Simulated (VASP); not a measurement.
# BN (Pm) in VASP: single point with r2SCAN

Aim: the single point of BN with r2SCAN.

Everything below comes from runs of VASP 6.6.1. Logs are shortened: lines on timing, memory, paths and dates and some standing lists are left out, and cuts for length are marked.

**1. The cell of the first run**

Symmetry: Pm, No. 6, monoclinic system. Conventional cell: a = 2.501 Å, b = 6.874 Å, c = 2.501 Å, α = 90.00°, β = 120.00°, γ = 90.00°. B (site symmetry m) has 3 N at 1.44 Å within 1.9 Å. Within 1.8 Å of B (site symmetry m) lie 3 N at 1.37 to 1.55 Å. N (site symmetry m) has 3 B at 1.37 to 1.55 Å within 1.8 Å. Within 1.9 Å of N (site symmetry m) lie 3 B at 1.44 Å.

**2. Single point, r2SCAN (atom 3 (N) moved -0.113 Å along Cartesian [1 -1 0])**

File POSCAR:

```
BN
1.0
    2.5009753125      0.0000000000      0.0000000000
   -1.2504876563      2.1659081548      0.0000000000
    0.0000000000      0.0000000000      6.8741616654
B N
2 2
Direct
    0.3333333333      0.6666666667      0.2500000000
    0.6666666667      0.3333333333      0.7500000000
    0.3198899459      0.7033946843      0.7500000000
    0.6666666667      0.3333333333      0.2500000000
```

File INCAR.step1:

```
PREC = Accurate ; ENCUT = 520
ISMEAR = 0 ; SIGMA = 0.05
LREAL = False ; LASPH = True
NELM = 80 ; NBANDS = 16
GGA = PE ; ALGO = Normal
EDIFF = 1E-4 ; LWAVE = True
LCHARG = False
```

File INCAR.step2:

```
PREC = Accurate ; ENCUT = 520
EDIFF = 1E-7 ; ISMEAR = 0
SIGMA = 0.05 ; LREAL = False
LASPH = True ; NELM = 80
ALGO = Normal ; ISIF = 2
LWAVE = False ; LCHARG = False
METAGGA = R2SCAN ; LMIXTAU = True
NBANDS = 16 ; ISTART = 1
```

File KPOINTS:

```
Automatic mesh
0
Gamma
  12 12 4
```

Potentials or basis: VASP PAW PBE potentials, release 64 (B, N).

Started as:

```console
cat potpaw_PBE.64/B/POTCAR potpaw_PBE.64/N/POTCAR > POTCAR
cp INCAR.step1 INCAR
mpirun -np 1 vasp_std > vasp.out
cp INCAR.step2 INCAR
mpirun -np 1 vasp_std > vasp.out
```

OUTCAR:

```text
PREC = Accurate
   ENCUT = 520
   EDIFF = 1E-7
   ISMEAR = 0
   LREAL = False
   LASPH = True
   NELM = 80
   ISIF = 2
   METAGGA = R2SCAN
   ISTART = 1

 ion  position               nearest neighbor table
   1  0.333  0.667  0.250-   4 1.44   4 1.44   4 1.44
   2  0.667  0.333  0.750-   3 1.37   3 1.42   3 1.55
   3  0.320  0.703  0.750-   2 1.37   2 1.42   2 1.55
   4  0.667  0.333  0.250-   1 1.44   1 1.44   1 1.44

  LATTYP: Found a hexagonal cell.
 ALAT       =     2.5009753125
 C/A-ratio  =     2.7485923716

  Lattice vectors:

 A1 = (   2.5009753125,   0.0000000000,   0.0000000000)
 A2 = (  -1.2504876563,   2.1659081548,   0.0000000000)
 A3 = (   0.0000000000,   0.0000000000,   6.8741616654)

Analysis of symmetry for initial positions (statically):
=====================================================================
 Subroutine PRICEL returns:
 Original cell was already a primitive cell.

 Routine SETGRP: Setting up the symmetry group for a
 hexagonal supercell.

 Subroutine GETGRP returns: Found  2 space group operations
 (whereof  1 operations were pure point group operations)
 out of a pool of 24 trial point group operations.

The static configuration has the point symmetry C_1 .
 The point group associated with its full space group is C_1h.

Analysis of symmetry for dynamics (positions and initial velocities):
=====================================================================
 Subroutine PRICEL returns:
 Original cell was already a primitive cell.

 Routine SETGRP: Setting up the symmetry group for a
 hexagonal supercell.

 Subroutine GETGRP returns: Found  2 space group operations
 (whereof  1 operations were pure point group operations)
 out of a pool of 24 trial point group operations.

The dynamic configuration has the point symmetry C_1 .
 The point group associated with its full space group is C_1h.

 Subroutine INISYM returns: Found  2 space group operations
 (whereof  1 operations are pure point group operations),
 and found     1 'primitive' translations

----------------------------------------------------------------------------------------

                                     Primitive cell

  volume of cell :      37.2365

  direct lattice vectors                    reciprocal lattice vectors
     2.500975313  0.000000000  0.000000000     0.399844011  0.230850047  0.000000000
    -1.250487656  2.165908155  0.000000000     0.000000000  0.461700095  0.000000000
     0.000000000  0.000000000  6.874161665     0.000000000  0.000000000  0.145472284

  length of vectors
     2.500975313  2.500975312  6.874161665     0.461700095  0.461700095  0.145472284

  position of ions in fractional coordinates (direct lattice)
     0.333333333  0.666666667  0.250000000
     0.666666667  0.333333333  0.750000000
     0.319889946  0.703394684  0.750000000
     0.666666667  0.333333333  0.250000000

  ion indices of the primitive-cell ions
   primitive index   ion index
                 1           1
                 2           2
                 3           3
                 4           4

----------------------------------------------------------------------------------------

 KPOINTS: Automatic mesh

Automatic generation of k-mesh.
 Grid dimensions read from file:
 generate k-points for:   12   12    4

 Generating k-lattice:

  Cartesian coordinates                     Fractional coordinates (reciprocal lattice)
     0.033320334  0.019237504  0.000000000     0.083333333  0.000000000  0.000000000
     0.000000000  0.038475008  0.000000000     0.000000000  0.083333333  0.000000000
     0.000000000  0.000000000  0.036368071     0.000000000  0.000000000  0.250000000

  Length of vectors
     0.038475008  0.038475008  0.036368071

  Shift w.r.t. Gamma in fractional coordinates (k-lattice)
     0.000000000  0.000000000  0.000000000

 Subroutine IBZKPT returns following result:
 ===========================================

 Found    222 irreducible k-points:

 Following reciprocal coordinates:
            Coordinates               Weight
  0.000000  0.000000  0.000000      1.000000
  0.083333  0.000000  0.000000      2.000000
  0.000000  0.083333  0.000000      2.000000
 -0.083333  0.083333  0.000000      2.000000
  0.166667  0.000000  0.000000      2.000000
  0.000000  0.166667  0.000000      2.000000
[... 16 lines left out ...]
  0.166667  0.083333  0.000000      2.000000
 -0.083333  0.250000  0.000000      2.000000
 [... further k-points ...]
   k-points           NKPTS =    222   k-points in BZ     NKDIM =    222   number of bands    NBANDS=     16
   number of dos      NEDOS =    301   number of ions     NIONS =      4
   total plane-waves  NPLWV =  21600
   dimension x,y,z NGX =    20 NGY =   20 NGZ =   54
   dimension x,y,z NGXF=    40 NGYF=   40 NGZF=  108
   ions per type =               2   2
   NGX,Y,Z   is equivalent  to a cutoff of  13.29, 13.29, 13.06 a.u.
   NGXF,Y,Z  is equivalent  to a cutoff of  26.59, 26.59, 26.12 a.u.
 SYSTEM =  unknown system
   PREC   = accura    normal or accurate (medium, high low for compatibility)
   ISTART =      1    job   : 0-new  1-cont  2-samecut
   ICHARG =      0    charge: 1-file 2-atom 10-const
   ISPIN  =      1    spin polarized calculation?
   LNONCOLLINEAR =      F non collinear calculations
   LSORBIT =      F    spin-orbit coupling
   LASPH  =      T    aspherical Exc in radial PAW
   ENCUT  =  520.0 eV  38.22 Ry    6.18 a.u.   4.65  4.65 12.78*2*pi/ulx,y,z
   NELM   =     80;   NELMIN=  2; NELMDL=  0     # of ELM steps
   EDIFF  = 0.1E-06   stopping-criterion for ELM
   LREAL  =      F    real-space projection
   EDIFFG = 0.1E-05   stopping-criterion for IOM
   NSW    =      0    number of steps for IOM
   IBRION =     -1    ionic relax: 0-MD 1-quasi-New 2-CG
   NFREE  =      0    steps in history (QN), initial steepest desc. (CG)
   ISIF   =      2    stress and relaxation
   ISYM   =      2    0-nonsym 1-usesym 2-fastsym
   POTIM  = 0.5000    time-step for ionic-motion
   TEBEG  =    0.0;   TEEND  =   0.0 temperature during run
   PSTRESS=    0.0 pullay stress
   NELECT =      16.0000    total number of electrons
   NUPDOWN=      -1.0000    fix difference up-down
   EMIN   =  10.00;   EMAX   =-10.00  energy-range for DOS
   EFERMI =   0.00;   METHOD = LEGACY
   ISMEAR =     0;   SIGMA  =   0.05  broadening in eV -4-tet -1-fermi 0-gaus
   EFERMI_NEDOS =   21; number of points for ismear=-14 and -15
   IALGO  =     38    algorithm
   IMIX   =      4    mixing-type and parameters
     AMIX     =   0.40;   BMIX     =  1.00
     AMIX_MAG =   1.60;   BMIX_MAG =  1.00
  volume/ion in A,a.u.               =       9.31        62.82
  Fermi-wavevector in a.u.,A,eV,Ry     =   1.235355  2.334482 20.763877  1.526102
  Thomas-Fermi vector in A             =   2.370008
   LORBIT       =      0    0 simple, 1 ext, 2 COOP (PROOUT), +10 PAW based schemes
   METAGGA = R2SCAN    functional components
   LHFCALC =     F    Hartree Fock is set to
   AEXX    =    0.0000 exact exchange contribution
   IVDW    =     0    specifies the selected vdW correction
   LEPSILON=     F    determine dielectric tensor
   LRPA    =     F    only Hartree local field effects (RPA)
 non-spin polarized calculation
 Gauss-broadening in eV      SIGMA  =   0.05
  energy-cutoff  :      520.00
  volume of cell :       37.24
 maximum number of plane-waves:      1034
   NGX =  9   NGY =  9   NGZ = 25

 number of electron      16.0000001 magnetization

 Free energy of the ion-electron system (eV)
  ---------------------------------------------------
  ext. energy  EPLUGINS =         0.00000000
  ---------------------------------------------------
  free energy    TOTEN  =       -38.35257623 eV

  energy without entropy =      -38.35257623  energy(sigma->0) =      -38.35257623

 E-fermi :   2.0103     XC(G=0): -10.5085

 val. band max:        1.7867715930   @ k =   0.0000   0.0000   0.5000
 cond. band min:       6.5076233986   @ k =   0.0000   0.5000   0.0000
 fundamental gap:      4.7208518055
 Fermi energy:         2.0102589447

 k-point     1 :       0.0000    0.0000    0.0000
  band No.  band energies     occupation
      1     -17.0399      2.00000
      2     -16.8186      2.00000
      3      -4.5120      2.00000
      4      -2.6707      2.00000
      5      -0.9521      2.00000
      6       0.4065      2.00000
[... 8 lines left out ...]
     15      16.0321      0.00000
     16      16.0934      0.00000

 k-point     2 :       0.0833    0.0000    0.0000
  band No.  band energies     occupation
      1     -16.8998      2.00000
      2     -16.6821      2.00000
      3      -4.3174      2.00000
      4      -2.4927      2.00000
      5      -1.3565      2.00000
      6      -0.1834      2.00000
[... 8 lines left out ...]
     15      15.5321      0.00000
     16      16.3672      0.00000

 k-point     3 :       0.0000    0.0833    0.0000
  band No.  band energies     occupation
      1     -16.9008      2.00000
      2     -16.6832      2.00000
      3      -4.3162      2.00000
      4      -2.4912      2.00000
      5      -1.3916      2.00000
      6      -0.1833      2.00000
[... 8 lines left out ...]
     15      15.5151      0.00000
     16      16.1616      0.00000

 k-point     4 :      -0.0833    0.0833    0.0000
  band No.  band energies     occupation
      1     -16.8966      2.00000
      2     -16.6785      2.00000
      3      -4.3211      2.00000
      4      -2.4975      2.00000
      5      -1.1591      2.00000
      6      -0.1839      2.00000
[... 8 lines left out ...]
     15      15.5892      0.00000
     16      16.5810      0.00000
[... 324 lines left out ...]
 k-point    22 :      -0.1667    0.0833    0.0000
  band No.  band energies     occupation
      1     -16.6162      2.00000
      2     -16.4051      2.00000
      3      -3.9404      2.00000
      4      -2.1530      2.00000
      5      -1.7625      2.00000
      6      -1.1521      2.00000
[... 8 lines left out ...]
     15      16.2063      0.00000
     16      17.7021      0.00000

 k-point    23 :       0.1667    0.0833    0.0000
  band No.  band energies     occupation
      1     -16.0998      2.00000
      2     -15.9018      2.00000
      3      -3.4585      2.00000
      4      -3.1650      2.00000
      5      -2.7180      2.00000
      6      -1.4497      2.00000
[... 8 lines left out ...]
     15      17.1033      0.00000
     16      17.5840      0.00000

 k-point    24 :      -0.0833    0.2500    0.0000
  band No.  band energies     occupation
      1     -16.0857      2.00000
      2     -15.8900      2.00000
      3      -3.2677      2.00000
      4      -3.1799      2.00000
      5      -2.7184      2.00000
      6      -1.4687      2.00000
[... 8 lines left out ...]
     15      17.3630      0.00000
     16      17.5788      0.00000

 [... further k-points ...]
[... 5 lines left out ...]
  --------------------------------------------------------------------------------------
  -------------------------------------------------------------------------------------
  Total       -0.1284285      1.9236492     -0.0573831      0.8042382      0.0000000      0.0000000
  in kB       -5.5258965     82.7689188     -2.4690247     34.6039852      0.0000000      0.0000000
  external PRESSURE =      24.9246659 kB  Pullay stress =       0.0000000 kB

 VOLUME and BASIS-vectors are now :
 -----------------------------------------------------------------------------
  energy-cutoff  :      520.00
  volume of cell :       37.24
      direct lattice vectors                 reciprocal lattice vectors
     2.500975313  0.000000000  0.000000000     0.399844011  0.230850047  0.000000000
    -1.250487656  2.165908155  0.000000000     0.000000000  0.461700095  0.000000000
     0.000000000  0.000000000  6.874161665     0.000000000  0.000000000  0.145472284

 POSITION                                       TOTAL-FORCE (eV/Angst)
 -----------------------------------------------------------------------------------
     -0.00000      1.44394      1.71854        -0.001542      0.001038      0.000000
      1.25049      0.72197      5.15562        -2.503992      3.349787      0.000000
     -0.07955      1.52349      5.15562         2.506509     -3.355193      0.000000
      1.25049      0.72197      1.71854        -0.000976      0.004369      0.000000
 -----------------------------------------------------------------------------------
    total drift:                                0.000029     -0.000318      0.000000

  FREE ENERGIE OF THE ION-ELECTRON SYSTEM (eV)
  ---------------------------------------------------
  free  energy   TOTEN  =       -38.3525762264 eV

  energy  without entropy=      -38.3525762264  energy(sigma->0) =      -38.35257623
```

Wall time 3.8 min (1 thread of Intel Xeon 6975P-C (Granite Rapids), shared host); peak memory 0.24 GiB.

What came out:

| Quantity | Value |
| --- | --- |
| Free energy | -38.3526 eV |
| Pressure | 2.5 GPa |
| Largest force | 4.188 eV/Å |
| Band gap on the k mesh | 4.72 eV (least direct gap 5.21 eV) |

Forces in eV/Å, atoms in the order of the input:
```
B   -0.002  0.001  0.000
B   -2.504  3.350  0.000
N    2.507 -3.355  0.000
N   -0.001  0.004  0.000
```

Levels at points of the mesh, in eV from the valence-band top:
```
           k point  band 5  band 6  band 7  band 8  band 9  band 10  band 11  band 12
(0.00, 0.00, 0.00)   -2.74   -1.38   -1.38    0.00    5.36    10.57    10.64    12.35
(0.50, 0.00, 0.00)   -4.31   -3.93   -1.34   -0.54    4.84     6.02     9.93    10.53
(0.00, 0.50, 0.00)   -4.31   -3.72   -1.24   -0.49    4.72     5.80    10.15    10.62
(0.50, 0.50, 0.00)   -5.06   -4.31   -1.69   -0.65    5.01     6.92    10.05    10.63
(0.00, 0.00, 0.50)   -2.74   -1.38   -1.38    0.00    7.64     7.65    10.71    12.35
(0.50, 0.00, 0.50)   -4.31   -3.93   -0.96   -0.89    5.14     5.32    10.18    10.60
(0.00, 0.50, 0.50)   -4.31   -3.72   -0.96   -0.71    4.79     5.32    10.51    10.61
(0.50, 0.50, 0.50)   -5.06   -4.31   -1.38   -0.96    5.32     6.21    10.42    10.59
```

Caveat: the cell differs from its parent crystal (atom 3 (N) moved -0.113 Å along Cartesian [1 -1 0]); the stress differs along the axes, from -1 to 8 GPa; the PAW data sets were made with another functional, which shifts forces and pressure a little. A k mesh can miss the band edges.
